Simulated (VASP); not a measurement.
Write the native input for VASP 6.6.1 that does the following.

| Quantity | Value |
| --- | --- |
| Task | single point |
| Functional | PBE |
| Potentials or basis | VASP PAW PBE potentials, release 64 (Si, Ir, O) |
| Cutoff | 520 eV |
| k mesh | 16 × 16 × 10 |
| Occupations | gaussian, width 0.1 eV |
| Spin | collinear spin |
| Starting moments | [0.0, 0.76, 0.0] μB |
| Dipole correction | no |
| Further INCAR settings | ALGO = Normal; EDIFF = 1e-06; NBANDS = 20 |

The structure of SiIrO lies in POSCAR:

```
SiIrO
1.0
    2.7262584373      0.0000000000      0.0000000000
    0.0000000000      2.7262584373      0.0000000000
    0.0000000000      0.0000000000      5.0592798080
Si Ir O
1 1 1
Direct
    0.5000000000      0.5000000000      0.0000000000
    0.5000000000      0.5000000000      0.5000000000
    0.0000000000      0.0000000000      0.0000000000
```

The cell was generated, and may not be a known phase.

One way to write it, as run:

INCAR

```
PREC = Accurate
ENCUT = 520
EDIFF = 1E-6
ISMEAR = 0
SIGMA = 0.1
LREAL = F
LASPH = T
NELM = 150
ALGO = Normal
ISIF = 2
LWAVE = F
LCHARG = F
ISPIN = 2
MAGMOM = 0 0.76 0
LORBIT = 11
LMAXMIX = 4
GGA = PE
NBANDS = 20
```

KPOINTS

```
Automatic mesh
0
Gamma
  16 16 10
```

Potentials or basis: VASP PAW PBE potentials, release 64 (Si, Ir, O).

Command:

```bash
$ cat potpaw_PBE.64/Si/POTCAR potpaw_PBE.64/Ir/POTCAR potpaw_PBE.64/O/POTCAR > POTCAR
$ mpirun -np 1 vasp_std > vasp.out
```

It gave:

```json
{
  "Pressure": "0.2 GPa",
  "Net moment": "0.00 μB per cell",
  "Valence electrons inside the program's atomic spheres": "Si 1.47; Ir 8.12; O 5.09"
}
```

Wall time 8.6 min on 1 thread of Intel(R) Xeon(R) Processor (Emerald Rapids), on a shared host, peak memory 0.41 GiB.
